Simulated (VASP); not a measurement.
The system is W.

```
W
1.0
     5.08300    0.00000    0.00000
     0.00000    5.08300    0.00000
     0.00000    0.00000    5.08300
W
8
Direct
  0.00000 0.00000 0.00000
  0.50000 0.50000 0.50000
  0.00000 0.50000 0.25000
  0.00000 0.50000 0.75000
  0.25000 0.00000 0.50000
  0.75000 0.00000 0.50000
  0.50000 0.75000 0.00000
  0.50000 0.25000 0.00000
```

```yaml
Program: VASP 6.6.1
Task: relaxation of cell and atoms
Functional: PBEsol
Potentials_or_basis: VASP PAW PBE potentials, release 64 (W_sv)
Cutoff: 600 eV
k_mesh: 5 × 5 × 5
Occupations: fermi-dirac, width 0.1 eV
Spin: no spin polarisation
```

At the start: pressure -8.4 GPa; volume 16.42 Å³/atom.

Task: How do energy, volume and symmetry change on relaxing?

Result: Over 4 steps the energy falls by 12.2 meV/atom and the volume is 15.97 Å³/atom (-2.7 %); space group Pm-3n (No. 223, to 0.1 Å) before and after.

The path:
| step | energy change (eV) | largest force (eV/Å) | pressure (GPa) | volume (Å³) |
| --- | --- | --- | --- | --- |
| 1 | 0.0000 | 0.0000 | -8.42 | 131.33 |
| 2 | 1.2633 | 0.0000 | 39.27 | 115.60 |
| 3 | -0.0975 | 0.0000 | -0.39 | 127.86 |
| 4 | -0.0977 | 0.0000 | -0.06 | 127.73 |

Final structure:
```yaml
crystal:
  lattice:
    - [5.03610, 0.00000, 0.00000]
    - [0.00000, 5.03610, 0.00000]
    - [0.00000, 0.00000, 5.03610]
  atoms:
    - { symbol: W, position: [0.00000, 0.00000, 0.00000] }
    - { symbol: W, position: [0.50000, 0.50000, 0.50000] }
    - { symbol: W, position: [0.00000, 0.50000, 0.25000] }
    - { symbol: W, position: [0.00000, 0.50000, 0.75000] }
    - { symbol: W, position: [0.25000, 0.00000, 0.50000] }
    - { symbol: W, position: [0.75000, 0.00000, 0.50000] }
    - { symbol: W, position: [0.50000, 0.75000, 0.00000] }
    - { symbol: W, position: [0.50000, 0.25000, 0.00000] }
```

Caveat: the PAW data sets were made with another functional, which shifts forces and pressure a little.

Run time: a run of the PBEsol cell relaxation behind this (8 atoms in its input) took 4.4 min on one MPI rank of Intel Xeon Platinum 8488C (Sapphire Rapids). The command was `mpirun -np 1 vasp_std > vasp.out`. The host was shared, so the time is rough.
